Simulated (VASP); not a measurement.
# Mg3Br (P6_3/mmc) in VASP: relaxation of cell and atoms with PBE

Aim: the relaxation of cell and atoms of Mg3Br with PBE.

Program: VASP 6.6.1. These are calculated values, not measurements. Logs are shortened: lines on timing, memory, paths and dates and some standing lists are left out, and cuts for length are marked.

## 1. The cell of the first run

Symmetry: P6_3/mmc, No. 194, hexagonal system. Conventional cell: a = 7.463 Å, b = 7.463 Å, c = 4.761 Å, α = 90.00°, β = 90.00°, γ = 120.00°. Mg (site symmetry mm2) has 6 Mg at 3.04 to 3.27 Å and 4 Br at 3.40 to 3.74 Å within 4.0 Å. Within 4.5 Å of Br (site symmetry -6m2) lie 12 Mg at 3.40 to 3.74 Å.

## 2. Relaxation of cell and atoms, PBE

The input, INCAR:

```
SYSTEM = Mg3Br
PREC = Accurate ; ENCUT = 600
EDIFF = 1E-7 ; ISMEAR = 0
SIGMA = 0.1 ; LREAL = .FALSE.
LASPH = .TRUE. ; NELM = 60
ALGO = Normal ; ISIF = 3
LWAVE = .FALSE. ; LCHARG = .FALSE.
GGA = PE ; IBRION = 2
NSW = 100 ; EDIFFG = -0.01
```

The input, KPOINTS:

```
Automatic mesh
0
G
  6 6 8
  0 0 0
```

The input, POSCAR:

```
Mg3Br
1.0
    7.4627361510      0.0000000000      0.0000000000
   -3.7313680755      6.4629190885      0.0000000000
    0.0000000000      0.0000000000      4.7613095525
Mg Br
6 2
Direct
    0.8539789300      0.7079578599      0.2500000000
    0.1460210700      0.8539789300      0.7500000000
    0.2920421401      0.1460210700      0.2500000000
    0.1460210700      0.2920421401      0.7500000000
    0.8539789300      0.1460210700      0.2500000000
    0.7079578599      0.8539789300      0.7500000000
    0.3333333333      0.6666666667      0.2500000000
    0.6666666667      0.3333333333      0.7500000000
```

Potentials or basis: VASP PAW PBE potentials, release 64 (Mg, Br).

Run with:

```bash
$ cat potpaw_PBE.64/Mg/POTCAR potpaw_PBE.64/Br/POTCAR > POTCAR
$ mpirun -np 1 vasp_std > vasp.out
```

OUTCAR:

```text
SYSTEM = Mg3Br
   PREC = Accurate
   ENCUT = 600
   EDIFF = 1E-7
   ISMEAR = 0
   LREAL = .FALSE.
   LASPH = .TRUE.
   NELM = 60
   ISIF = 3
   GGA = PE
   IBRION = 2
   NSW = 100
   EDIFFG = -0.01

 ion  position               nearest neighbor table
   1  0.854  0.708  0.250-   2 3.04   2 3.04   6 3.04   6 3.04   5 3.27   3 3.27
   2  0.146  0.854  0.750-   3 3.04   3 3.04   1 3.04   1 3.04   4 3.27   6 3.27
   3  0.292  0.146  0.250-   2 3.04   2 3.04   4 3.04   4 3.04   1 3.27   5 3.27
   4  0.146  0.292  0.750-   5 3.04   5 3.04   3 3.04   3 3.04   2 3.27   6 3.27
   5  0.854  0.146  0.250-   6 3.04   6 3.04   4 3.04   4 3.04   1 3.27   3 3.27
   6  0.708  0.854  0.750-   5 3.04   5 3.04   1 3.04   1 3.04   4 3.27   2 3.27
   7  0.333  0.667  0.250-
   8  0.667  0.333  0.750-

  LATTYP: Found a hexagonal cell.
 ALAT       =     7.4627361510
 C/A-ratio  =     0.6380112409

  Lattice vectors:

 A1 = (   7.4627361510,   0.0000000000,   0.0000000000)
 A2 = (  -3.7313680755,   6.4629190885,   0.0000000000)
 A3 = (   0.0000000000,   0.0000000000,   4.7613095525)

Analysis of symmetry for initial positions (statically):
=====================================================================
 Subroutine PRICEL returns:
 Original cell was already a primitive cell.

 Routine SETGRP: Setting up the symmetry group for a
 hexagonal supercell.

 Subroutine GETGRP returns: Found 24 space group operations
 (whereof 12 operations were pure point group operations)
 out of a pool of 24 trial point group operations.

The static configuration has the point symmetry D_3d.
 The point group associated with its full space group is D_6h.

Analysis of symmetry for dynamics (positions and initial velocities):
=====================================================================
 Subroutine PRICEL returns:
 Original cell was already a primitive cell.

 Routine SETGRP: Setting up the symmetry group for a
 hexagonal supercell.

 Subroutine GETGRP returns: Found 24 space group operations
 (whereof 12 operations were pure point group operations)
 out of a pool of 24 trial point group operations.

The dynamic configuration has the point symmetry D_3d.
 The point group associated with its full space group is D_6h.

 Subroutine INISYM returns: Found 24 space group operations
 (whereof 12 operations are pure point group operations),
 and found     1 'primitive' translations

----------------------------------------------------------------------------------------

                                     Primitive cell

  volume of cell :     229.6430

  direct lattice vectors                    reciprocal lattice vectors
     7.462736151  0.000000000  0.000000000     0.133999110  0.077364422  0.000000000
    -3.731368075  6.462919088  0.000000000     0.000000000  0.154728844  0.000000000
     0.000000000  0.000000000  4.761309553     0.000000000  0.000000000  0.210026252

  length of vectors
     7.462736151  7.462736151  4.761309553     0.154728844  0.154728844  0.210026252

  position of ions in fractional coordinates (direct lattice)
     0.853978930  0.707957860  0.250000000
     0.146021070  0.853978930  0.750000000
     0.292042140  0.146021070  0.250000000
     0.146021070  0.292042140  0.750000000
     0.853978930  0.146021070  0.250000000
     0.707957860  0.853978930  0.750000000
     0.333333333  0.666666667  0.250000000
     0.666666667  0.333333333  0.750000000

  ion indices of the primitive-cell ions
   primitive index   ion index
[... 95 lines left out ...]
   ISMEAR =     0;   SIGMA  =   0.10  broadening in eV -4-tet -1-fermi 0-gaus
   EFERMI_NEDOS =   21; number of points for ismear=-14 and -15
   IALGO  =     38    algorithm
   IMIX   =      4    mixing-type and parameters
     AMIX     =   0.40;   BMIX     =  1.00
     AMIX_MAG =   1.60;   BMIX_MAG =  1.00
  volume/ion in A,a.u.               =      28.71       193.71
  Fermi-wavevector in a.u.,A,eV,Ry     =   0.791981  1.496627  8.534040  0.627234
  Thomas-Fermi vector in A             =   1.897629
   LORBIT       =      0    0 simple, 1 ext, 2 COOP (PROOUT), +10 PAW based schemes
   GGA     = PE    functional components
   LHFCALC =     F    Hartree Fock is set to
   AEXX    =    0.0000 exact exchange contribution
   IVDW    =     0    specifies the selected vdW correction
   LEPSILON=     F    determine dielectric tensor
   LRPA    =     F    only Hartree local field effects (RPA)
 conjugate gradient relaxation of ions
 non-spin polarized calculation
 Gauss-broadening in eV      SIGMA  =   0.10
  energy-cutoff  :      600.00
  volume of cell :      229.64
 maximum number of plane-waves:      7729
 NGX is ok and might be reduce to    60

--------------------------------------- Ionic step        1  -------------------------------------------

 number of electron      26.0000001 magnetization

 Free energy of the ion-electron system (eV)
  ---------------------------------------------------
  ext. energy  EPLUGINS =         0.00000000
  ---------------------------------------------------
  free energy    TOTEN  =       -12.59158643 eV

  energy without entropy =      -12.57963151  energy(sigma->0) =      -12.58560897

------------------------ aborting loop because EDIFF is reached ----------------------------------------

  FORCE on cell =-STRESS in cart. coord.  units (eV):
  Direction    XX          YY          ZZ          XY          YZ          ZX
  --------------------------------------------------------------------------------------
  -------------------------------------------------------------------------------------
  Total       -0.0949278     -0.0949278     -0.1222063      0.0000000      0.0000000     -0.0000000
  in kB       -0.6622942     -0.6622942     -0.8526111      0.0000000      0.0000000     -0.0000000
  external PRESSURE =      -0.7257332 kB  Pullay stress =       0.0000000 kB

 VOLUME and BASIS-vectors are now :
 -----------------------------------------------------------------------------
  energy-cutoff  :      600.00
  volume of cell :      229.64
      direct lattice vectors                 reciprocal lattice vectors
     7.462736151  0.000000000  0.000000000     0.133999110  0.077364422  0.000000000
    -3.731368075  6.462919088  0.000000000     0.000000000  0.154728844  0.000000000
     0.000000000  0.000000000  4.761309553     0.000000000  0.000000000  0.210026252

 POSITION                                       TOTAL-FORCE (eV/Angst)
 -----------------------------------------------------------------------------------
      3.73137      4.57547      1.19033         0.000000      0.007011     -0.000000
     -2.09679      5.51920      3.57098        -0.006072      0.003506     -0.000000
      1.63458      0.94372      1.19033        -0.006072     -0.003506      0.000000
     -0.00000      1.88744      3.57098         0.000000     -0.007011      0.000000
      5.82816      0.94372      1.19033         0.006072     -0.003506     -0.000000
      2.09679      5.51920      3.57098         0.006072      0.003506      0.000000
     -0.00000      4.30861      1.19033         0.000000      0.000000     -0.000000
      3.73137      2.15431      3.57098         0.000000     -0.000000     -0.000000
 -----------------------------------------------------------------------------------
    total drift:                                0.000000     -0.000000      0.000000

  FREE ENERGIE OF THE ION-ELECTRON SYSTEM (eV)
  ---------------------------------------------------
  free  energy   TOTEN  =       -12.5915864348 eV

  energy  without entropy=      -12.5796315116  energy(sigma->0) =      -12.58560897

--------------------------------------- Ionic step        2  -------------------------------------------

 number of electron      26.0000001 magnetization

 Free energy of the ion-electron system (eV)
  ---------------------------------------------------
  ext. energy  EPLUGINS =         0.00000000
  ---------------------------------------------------
  free energy    TOTEN  =       -12.59173382 eV

  energy without entropy =      -12.57973893  energy(sigma->0) =      -12.58573637

 E-fermi :   2.2387     XC(G=0):  -7.9459

 val. band max:        2.1750455794   @ k =   0.3333   0.3333   0.1250
 cond. band min:       2.2589338529   @ k =   0.3333   0.3333   0.3750
 fundamental gap:      0.0838882735
 Fermi energy:         2.2387251526

 k-point     1 :       0.0000    0.0000    0.0000
  band No.  band energies     occupation
      1     -13.5815      2.00000
      2     -13.5065      2.00000
      3      -3.2261      2.00000
      4      -2.5312      2.00000
      5      -2.5312      2.00000
      6      -2.2663      2.00000
[... 481 lines left out ...]
      5      -2.3785      2.00000
      6      -2.3438      2.00000
[... 10 lines left out ...]
     17       3.6502      0.00000
     18       3.9851      0.00000

 [... further k-points ...]

------------------------ aborting loop because EDIFF is reached ----------------------------------------

  FORCE on cell =-STRESS in cart. coord.  units (eV):
  Direction    XX          YY          ZZ          XY          YZ          ZX
  --------------------------------------------------------------------------------------
  -------------------------------------------------------------------------------------
  Total       -0.0402829     -0.0402829     -0.0483256     -0.0000000      0.0000000     -0.0000000
  in kB       -0.2815763     -0.2815763     -0.3377940     -0.0000000      0.0000000     -0.0000000
  external PRESSURE =      -0.3003155 kB  Pullay stress =       0.0000000 kB

 VOLUME and BASIS-vectors are now :
 -----------------------------------------------------------------------------
  energy-cutoff  :      600.00
  volume of cell :      229.21
      direct lattice vectors                 reciprocal lattice vectors
     7.458464135  0.000000000 -0.000000000     0.134075861  0.077408734 -0.000000000
    -3.729232067  6.459219414  0.000000000    -0.000000000  0.154817469  0.000000000
     0.000000000  0.000000000  4.757800731     0.000000000  0.000000000  0.210181144

 POSITION                                       TOTAL-FORCE (eV/Angst)
 -----------------------------------------------------------------------------------
      3.72923      4.57319      1.18945        -0.000000      0.003239     -0.000000
     -2.09589      5.51621      3.56835        -0.002805      0.001620      0.000000
      1.63335      0.94301      1.18945        -0.002805     -0.001620      0.000000
     -0.00000      1.88603      3.56835        -0.000000     -0.003239      0.000000
      5.82512      0.94301      1.18945         0.002805     -0.001620     -0.000000
      2.09589      5.51621      3.56835         0.002805      0.001620     -0.000000
     -0.00000      4.30615      1.18945         0.000000      0.000000      0.000000
      3.72923      2.15307      3.56835        -0.000000      0.000000      0.000000
 -----------------------------------------------------------------------------------
    total drift:                                0.000000     -0.000000      0.000000

  FREE ENERGIE OF THE ION-ELECTRON SYSTEM (eV)
  ---------------------------------------------------
  free  energy   TOTEN  =       -12.5917338190 eV

  energy  without entropy=      -12.5797389300  energy(sigma->0) =      -12.58573637

 reached required accuracy - stopping structural energy minimisation
```

Run time: 2.1 min. Hardware: 1 thread of Intel Xeon 6975P-C (Granite Rapids), shared host; peak memory 0.47 GiB.

What came out:

- Free energy: -12.5917 eV
- Relaxed volume: 28.65 Å³/atom
- Relaxed cell: a = 7.458 Å, b = 7.458 Å, c = 4.758 Å, α = 90.00°, β = 90.00°, γ = 120.00°
- Space group after relaxing (to 0.1 Å): P6_3/mmc (No. 194)
- Energy gained by relaxing: 0.0 meV/atom
- Ionic steps: 2
- Pressure after relaxing: 0.0 GPa
- Largest force after relaxing: 0.003 eV/Å
- Band gap on the k mesh: zero (bands 13 and 14 overlap by 1.55 eV)

Forces in eV/Å, atoms in the order of the input:
```
Mg   0.000  0.003  0.000
Mg  -0.003  0.002  0.000
Mg  -0.003 -0.002  0.000
Mg   0.000 -0.003  0.000
Mg   0.003 -0.002  0.000
Mg   0.003  0.002  0.000
Br   0.000  0.000  0.000
Br   0.000  0.000  0.000
```

The path:
```
step  energy change (eV)  largest force (eV/Å)  pressure (GPa)  volume (Å³)
   1              0.0000                0.0070           -0.07       229.64
   2             -0.0001                0.0032           -0.03       229.21
```

Final structure:
```
Mg Br
1.0
     7.45846    0.00000    0.00000
    -3.72923    6.45922    0.00000
     0.00000    0.00000    4.75780
Mg Br
6 2
Direct
  0.85401 0.70801 0.25000
  0.14599 0.85401 0.75000
  0.29199 0.14599 0.25000
  0.14599 0.29199 0.75000
  0.85401 0.14599 0.25000
  0.70801 0.85401 0.75000
  0.33333 0.66667 0.25000
  0.66667 0.33333 0.75000
```

Levels at points of the mesh, in eV from the Fermi level:
| k point | band 9 | band 10 | band 11 | band 12 | band 13 | band 14 | band 15 | band 16 | band 17 | band 18 |
| --- | --- | --- | --- | --- | --- | --- | --- | --- | --- | --- |
| (0.00, 0.00, 0.00) | -3.80 | -1.73 | -1.73 | -0.71 | 0.23 | 0.65 | 1.18 | 1.18 | 2.03 | 2.52 |
| (0.50, 0.00, 0.00) | -3.55 | -2.66 | -1.46 | -0.90 | 0.36 | 0.99 | 1.17 | 1.73 | 1.77 | 1.94 |
| (0.00, 0.00, 0.50) | -3.30 | -3.30 | -1.12 | -1.12 | -1.12 | -1.12 | 1.48 | 1.48 | 1.48 | 1.48 |
| (0.50, 0.00, 0.50) | -3.06 | -3.06 | -1.08 | -1.08 | -0.73 | -0.73 | 1.26 | 1.26 | 1.52 | 1.52 |

The gap in the log of VASP goes by the Fermi energy; the results here count the filled bands.